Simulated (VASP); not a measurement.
# BN (P6_3/mmc) in VASP: a series of runs

Runs on BN. Level: r2SCAN. Tasks: single point.

Program: VASP 6.6.1. These are calculated values, not measurements. Logs are shortened: lines on timing, memory, paths and dates and some standing lists are left out, and cuts for length are marked.

### Step 1. The cell of the first run

It takes space group P6_3/mmc (No. 194, hexagonal). The conventional cell has a = 2.500 Å, b = 2.500 Å, c = 6.879 Å, α = 90.00°, β = 90.00°, γ = 120.00°. B (site symmetry -6m2) has 3 N at 1.44 Å within 1.9 Å. N (site symmetry -6m2) has 3 B at 1.44 Å within 1.9 Å.

### Step 2. Single point, r2SCAN

POSCAR reads:

```
BN
1.0
    2.5001126035      0.0000000000      0.0000000000
   -1.2500563018      2.1651610270      0.0000000000
    0.0000000000      0.0000000000      6.8787829100
B N
2 2
Direct
    0.3333333333      0.6666666667      0.2500000000
    0.6666666667      0.3333333333      0.7500000000
    0.3333333333      0.6666666667      0.7500000000
    0.6666666667      0.3333333333      0.2500000000
```

INCAR.step1 reads:

```
  PREC = Accurate
  ENCUT = 660
  ISMEAR = -1
  SIGMA = 0.02
  LREAL = False
  LASPH = True
  NELM = 120
  NBANDS = 16
  GGA = PE
  ALGO = Normal
  EDIFF = 1E-5
  LWAVE = True
  LCHARG = False
  GGA_COMPAT = False
```

INCAR.step2 reads:

```
  PREC = Accurate
  ENCUT = 660
  EDIFF = 1E-6
  ISMEAR = -1
  SIGMA = 0.02
  LREAL = False
  LASPH = True
  NELM = 120
  ALGO = Normal
  ISIF = 2
  LWAVE = False
  LCHARG = False
  METAGGA = R2SCAN
  LMIXTAU = True
  NBANDS = 16
  ISTART = 1
  GGA_COMPAT = False
```

KPOINTS reads:

```
regular mesh
0
Gamma
  12 12 4
```

Potentials or basis: VASP PAW PBE potentials, release 64 (B, N).

Command:

```
$ cat potpaw_PBE.64/B/POTCAR potpaw_PBE.64/N/POTCAR > POTCAR
$ cp INCAR.step1 INCAR
$ mpirun -np 1 vasp_std > vasp.out
$ cp INCAR.step2 INCAR
$ mpirun -np 1 vasp_std > vasp.out
```

OUTCAR:

```text
PREC = Accurate
   ENCUT = 660
   EDIFF = 1E-6
   ISMEAR = -1
   LREAL = False
   LASPH = True
   NELM = 120
   ISIF = 2
   METAGGA = R2SCAN
   ISTART = 1

 ion  position               nearest neighbor table
   1  0.333  0.667  0.250-   4 1.44   4 1.44   4 1.44
   2  0.667  0.333  0.750-   3 1.44   3 1.44   3 1.44
   3  0.333  0.667  0.750-   2 1.44   2 1.44   2 1.44
   4  0.667  0.333  0.250-   1 1.44   1 1.44   1 1.44

  LATTYP: Found a hexagonal cell.
 ALAT       =     2.5001126035
 C/A-ratio  =     2.7513892376

  Lattice vectors:

 A1 = (   2.5001126035,   0.0000000000,   0.0000000000)
 A2 = (  -1.2500563018,   2.1651610270,   0.0000000000)
 A3 = (   0.0000000000,   0.0000000000,   6.8787829100)

Analysis of symmetry for initial positions (statically):
=====================================================================
 Subroutine PRICEL returns:
 Original cell was already a primitive cell.

 Routine SETGRP: Setting up the symmetry group for a
 hexagonal supercell.

 Subroutine GETGRP returns: Found 24 space group operations
 (whereof 12 operations were pure point group operations)
 out of a pool of 24 trial point group operations.

The static configuration has the point symmetry D_3d.
 The point group associated with its full space group is D_6h.

Analysis of symmetry for dynamics (positions and initial velocities):
=====================================================================
 Subroutine PRICEL returns:
 Original cell was already a primitive cell.

 Routine SETGRP: Setting up the symmetry group for a
 hexagonal supercell.

 Subroutine GETGRP returns: Found 24 space group operations
 (whereof 12 operations were pure point group operations)
 out of a pool of 24 trial point group operations.

The dynamic configuration has the point symmetry D_3d.
 The point group associated with its full space group is D_6h.

 Subroutine INISYM returns: Found 24 space group operations
 (whereof 12 operations are pure point group operations),
 and found     1 'primitive' translations

----------------------------------------------------------------------------------------

                                     Primitive cell

  volume of cell :      37.2359

  direct lattice vectors                    reciprocal lattice vectors
     2.500112603  0.000000000  0.000000000     0.399981984  0.230929706  0.000000000
    -1.250056302  2.165161027  0.000000000     0.000000000  0.461859413  0.000000000
     0.000000000  0.000000000  6.878782910     0.000000000  0.000000000  0.145374554

  length of vectors
     2.500112603  2.500112604  6.878782910     0.461859413  0.461859413  0.145374554

  position of ions in fractional coordinates (direct lattice)
     0.333333333  0.666666667  0.250000000
     0.666666667  0.333333333  0.750000000
     0.333333333  0.666666667  0.750000000
     0.666666667  0.333333333  0.250000000

  ion indices of the primitive-cell ions
   primitive index   ion index
                 1           1
                 2           2
                 3           3
                 4           4

----------------------------------------------------------------------------------------

 KPOINTS: regular mesh

Automatic generation of k-mesh.
 Grid dimensions read from file:
 generate k-points for:   12   12    4

 Generating k-lattice:

  Cartesian coordinates                     Fractional coordinates (reciprocal lattice)
     0.033331832  0.019244142  0.000000000     0.083333333 -0.000000000  0.000000000
     0.000000000  0.038488284  0.000000000     0.000000000  0.083333333  0.000000000
     0.000000000  0.000000000  0.036343639     0.000000000  0.000000000  0.250000000

  Length of vectors
     0.038488284  0.038488284  0.036343639

  Shift w.r.t. Gamma in fractional coordinates (k-lattice)
     0.000000000  0.000000000  0.000000000

 Subroutine IBZKPT returns following result:
 ===========================================

 Found     57 irreducible k-points:

 Following reciprocal coordinates:
            Coordinates               Weight
  0.000000  0.000000  0.000000      1.000000
  0.083333 -0.000000  0.000000      6.000000
  0.166667 -0.000000  0.000000      6.000000
  0.250000 -0.000000  0.000000      6.000000
  0.333333 -0.000000  0.000000      6.000000
  0.416667 -0.000000  0.000000      6.000000
[... 16 lines left out ...]
  0.250000 -0.000000  0.250000     12.000000
  0.333333 -0.000000  0.250000     12.000000
 [... further k-points ...]
   k-points           NKPTS =     57   k-points in BZ     NKDIM =     57   number of bands    NBANDS=     16
   number of dos      NEDOS =    301   number of ions     NIONS =      4
   total plane-waves  NPLWV =  34560
   dimension x,y,z NGX =    24 NGY =   24 NGZ =   60
   dimension x,y,z NGXF=    48 NGYF=   48 NGZF=  120
   ions per type =               2   2
   NGX,Y,Z   is equivalent  to a cutoff of  15.96, 15.96, 14.50 a.u.
   NGXF,Y,Z  is equivalent  to a cutoff of  31.92, 31.92, 29.00 a.u.
 SYSTEM =  unknown system
   PREC   = accura    normal or accurate (medium, high low for compatibility)
   ISTART =      1    job   : 0-new  1-cont  2-samecut
   ICHARG =      0    charge: 1-file 2-atom 10-const
   ISPIN  =      1    spin polarized calculation?
   LNONCOLLINEAR =      F non collinear calculations
   LSORBIT =      F    spin-orbit coupling
   LASPH  =      T    aspherical Exc in radial PAW
   ENCUT  =  660.0 eV  48.51 Ry    6.96 a.u.   5.24  5.24 14.41*2*pi/ulx,y,z
   NELM   =    120;   NELMIN=  2; NELMDL=  0     # of ELM steps
   EDIFF  = 0.1E-05   stopping-criterion for ELM
   LREAL  =      F    real-space projection
   EDIFFG = 0.1E-04   stopping-criterion for IOM
   NSW    =      0    number of steps for IOM
   IBRION =     -1    ionic relax: 0-MD 1-quasi-New 2-CG
   NFREE  =      0    steps in history (QN), initial steepest desc. (CG)
   ISIF   =      2    stress and relaxation
   ISYM   =      2    0-nonsym 1-usesym 2-fastsym
   POTIM  = 0.5000    time-step for ionic-motion
   TEBEG  =    0.0;   TEEND  =   0.0 temperature during run
   PSTRESS=    0.0 pullay stress
   NELECT =      16.0000    total number of electrons
   NUPDOWN=      -1.0000    fix difference up-down
   EMIN   =  10.00;   EMAX   =-10.00  energy-range for DOS
   EFERMI =   0.00;   METHOD = LEGACY
   ISMEAR =    -1;   SIGMA  =   0.02  broadening in eV -4-tet -1-fermi 0-gaus
   EFERMI_NEDOS =   21; number of points for ismear=-14 and -15
   IALGO  =     38    algorithm
   IMIX   =      4    mixing-type and parameters
     AMIX     =   0.40;   BMIX     =  1.00
     AMIX_MAG =   1.60;   BMIX_MAG =  1.00
  volume/ion in A,a.u.               =       9.31        62.82
  Fermi-wavevector in a.u.,A,eV,Ry     =   1.235362  2.334496 20.764126  1.526120
  Thomas-Fermi vector in A             =   2.370015
   LORBIT       =      0    0 simple, 1 ext, 2 COOP (PROOUT), +10 PAW based schemes
   METAGGA = R2SCAN    functional components
   LHFCALC =     F    Hartree Fock is set to
   AEXX    =    0.0000 exact exchange contribution
   IVDW    =     0    specifies the selected vdW correction
   LEPSILON=     F    determine dielectric tensor
   LRPA    =     F    only Hartree local field effects (RPA)
 non-spin polarized calculation
  energy-cutoff  :      660.00
  volume of cell :       37.24
 maximum number of plane-waves:      1452
 NGX is ok and might be reduce to    24

 number of electron      16.0000000 magnetization

 Free energy of the ion-electron system (eV)
  ---------------------------------------------------
  ext. energy  EPLUGINS =         0.00000000
  ---------------------------------------------------
  free energy    TOTEN  =       -38.60083732 eV

  energy without entropy =      -38.60083732  energy(sigma->0) =      -38.60083732

 E-fermi :   2.2636     XC(G=0): -10.5100

 val. band max:        1.7518227003   @ k =   0.3333   0.3333   0.5000
 cond. band min:       6.6804327346   @ k =   0.5000  -0.0000   0.0000
 fundamental gap:      4.9286100343
 Fermi energy:         2.2635906112

 k-point     1 :       0.0000    0.0000    0.0000
  band No.  band energies     occupation
      1     -17.0387      2.00000
      2     -16.8184      2.00000
      3      -4.5012      2.00000
      4      -2.6615      2.00000
      5       0.4030      2.00000
      6       0.4030      2.00000
[... 8 lines left out ...]
     15      14.6676      0.00000
     16      16.0666      0.00000

 k-point     2 :       0.0833   -0.0000    0.0000
  band No.  band energies     occupation
      1     -16.8971      2.00000
      2     -16.6803      2.00000
      3      -4.3069      2.00000
      4      -2.4840      2.00000
      5      -0.1850      2.00000
      6      -0.1633      2.00000
[... 8 lines left out ...]
     15      15.1817      0.00000
     16      15.5199      0.00000

 k-point     3 :       0.1667   -0.0000    0.0000
  band No.  band energies     occupation
      1     -16.4805      2.00000
      2     -16.2744      2.00000
      3      -3.7316      2.00000
      4      -1.9625      2.00000
      5      -1.6747      2.00000
      6      -1.6486      2.00000
[... 8 lines left out ...]
     15      16.4362      0.00000
     16      16.5302      0.00000

 k-point     4 :       0.2500   -0.0000    0.0000
  band No.  band energies     occupation
      1     -15.8182      2.00000
      2     -15.6309      2.00000
      3      -3.5627      2.00000
      4      -3.5203      2.00000
      5      -2.8029      2.00000
      6      -1.2992      2.00000
[... 8 lines left out ...]
     15      17.7401      0.00000
     16      18.8528      0.00000
[... 324 lines left out ...]
 k-point    22 :       0.1667   -0.0000    0.2500
  band No.  band energies     occupation
      1     -16.4514      2.00000
      2     -16.3057      2.00000
      3      -3.5149      2.00000
      4      -2.2874      2.00000
      5      -1.6655      2.00000
      6      -1.6373      2.00000
[... 8 lines left out ...]
     15      16.4495      0.00000
     16      16.5159      0.00000

 k-point    23 :       0.2500   -0.0000    0.2500
  band No.  band energies     occupation
      1     -15.7916      2.00000
      2     -15.6593      2.00000
      3      -3.5647      2.00000
      4      -3.5313      2.00000
      5      -2.5833      2.00000
      6      -1.4189      2.00000
[... 8 lines left out ...]
     15      18.8659      0.00000
     16      18.9350      0.00000

 k-point    24 :       0.3333   -0.0000    0.2500
  band No.  band energies     occupation
      1     -14.9610      2.00000
      2     -14.8502      2.00000
      3      -5.4297      2.00000
      4      -5.3880      2.00000
      5      -1.9519      2.00000
      6      -1.9196      2.00000
[... 8 lines left out ...]
     15      19.4217      0.00000
     16      21.4733      0.00000

 [... further k-points ...]

------------------------ aborting loop because EDIFF is reached ----------------------------------------

  FORCE on cell =-STRESS in cart. coord.  units (eV):
  Direction    XX          YY          ZZ          XY          YZ          ZX
  --------------------------------------------------------------------------------------
  -------------------------------------------------------------------------------------
  Total        0.2427687      0.2427687     -0.0344319     -0.0000000      0.0000000      0.0000000
  in kB       10.4458041     10.4458041     -1.4815291     -0.0000000      0.0000000      0.0000000
  external PRESSURE =       6.4700264 kB  Pullay stress =       0.0000000 kB

 VOLUME and BASIS-vectors are now :
 -----------------------------------------------------------------------------
  energy-cutoff  :      660.00
  volume of cell :       37.24
      direct lattice vectors                 reciprocal lattice vectors
     2.500112603  0.000000000  0.000000000     0.399981984  0.230929706  0.000000000
    -1.250056302  2.165161027  0.000000000     0.000000000  0.461859413  0.000000000
     0.000000000  0.000000000  6.878782910     0.000000000  0.000000000  0.145374554

 POSITION                                       TOTAL-FORCE (eV/Angst)
 -----------------------------------------------------------------------------------
     -0.00000      1.44344      1.71970        -0.000000      0.000000     -0.000000
      1.25006      0.72172      5.15909         0.000000     -0.000000     -0.000000
     -0.00000      1.44344      5.15909         0.000000      0.000000      0.000000
      1.25006      0.72172      1.71970        -0.000000      0.000000      0.000000
 -----------------------------------------------------------------------------------
    total drift:                               -0.000000      0.000000      0.000000

  FREE ENERGIE OF THE ION-ELECTRON SYSTEM (eV)
  ---------------------------------------------------
  free  energy   TOTEN  =       -38.6008373209 eV

  energy  without entropy=      -38.6008373209  energy(sigma->0) =      -38.60083732
```

Run time: 2.1 min. Hardware: 1 thread of Intel Xeon 8259CL, shared host; peak memory 0.2 GiB.

Results:

| Quantity | Value |
| --- | --- |
| Free energy | -38.6008 eV |
| Pressure | 0.6 GPa |
| Band gap on the k mesh | 4.93 eV (least direct gap 5.37 eV) |

Caveat: the PAW data sets were made with another functional, which shifts forces and pressure a little. r2SCAN opens gaps a little over a GGA but as a rule still falls short of measured ones.

### Step 3. Single point, r2SCAN

This run uses another cell than the first one, of 9.50 Å³/atom.

POSCAR reads:

```
BN
1.0
    2.5166701218      0.0000000000      0.0000000000
   -1.2583350609      2.1795002584      0.0000000000
    0.0000000000      0.0000000000      6.9243390900
B N
2 2
Direct
    0.3333333333      0.6666666667      0.2500000000
    0.6666666667      0.3333333333      0.7500000000
    0.3333333333      0.6666666667      0.7500000000
    0.6666666667      0.3333333333      0.2500000000
```

INCAR.step1 reads:

```
SYSTEM = BN
PREC = Accurate
ENCUT = 660
ISMEAR = -1
SIGMA = 0.02
LREAL = .FALSE.
LASPH = .TRUE.
NELM = 120
NBANDS = 16
GGA = PE
ALGO = Normal
EDIFF = 1E-5
LWAVE = .TRUE.
LCHARG = .FALSE.
GGA_COMPAT = .FALSE.
```

INCAR.step2 reads:

```
SYSTEM = BN
PREC = Accurate
ENCUT = 660
EDIFF = 1E-6
ISMEAR = -1
SIGMA = 0.02
LREAL = .FALSE.
LASPH = .TRUE.
NELM = 120
ALGO = Normal
ISIF = 2
LWAVE = .FALSE.
LCHARG = .TRUE.
METAGGA = R2SCAN
LMIXTAU = .TRUE.
LELF = .TRUE.
LVHAR = .TRUE.
NBANDS = 16
ISTART = 1
GGA_COMPAT = .FALSE.
```

KPOINTS reads:

```
regular mesh
0
G
  12 12 4
  0 0 0
```

Potentials or basis: VASP PAW PBE potentials, release 64 (B, N).

Command:

```
$ cat potpaw_PBE.64/B/POTCAR potpaw_PBE.64/N/POTCAR > POTCAR
$ cp INCAR.step1 INCAR
$ mpirun -np 1 vasp_std > vasp.out
$ cp INCAR.step2 INCAR
$ mpirun -np 1 vasp_std > vasp.out
```

Wall time 2.3 min (1 thread of Intel Xeon 8259CL, shared host); peak memory 0.2 GiB.

The run converged. Its results:

| Item | Value |
| --- | --- |
| Free energy | -38.5937 eV |
| Pressure | -4.0 GPa |
| Band gap on the k mesh | 4.90 eV (least direct gap 5.32 eV) |

Stress tensor (GPa, compression positive):
```
-5.84  0.00  0.00
 0.00 -5.84  0.00
 0.00  0.00 -0.28
```

Levels at points of the mesh, in eV from the valence-band top:
```tsv
k point	band 6	band 7	band 8	band 9	band 10	band 11
(0.00, 0.00, 0.00)	-1.37	-1.34	-1.34	5.36	10.46	12.19
(0.50, 0.00, 0.00)	-4.21	-1.32	-0.51	4.90	6.12	10.03
(0.00, 0.00, 0.50)	-1.36	-1.36	-1.36	7.60	7.60	12.23
(0.50, 0.00, 0.50)	-4.24	-0.90	-0.90	5.32	5.32	10.44
```

Caveat: the stress differs along the axes, from -6 to -0 GPa; the PAW data sets were made with another functional, which shifts forces and pressure a little. r2SCAN opens gaps a little over a GGA but as a rule still falls short of measured ones.
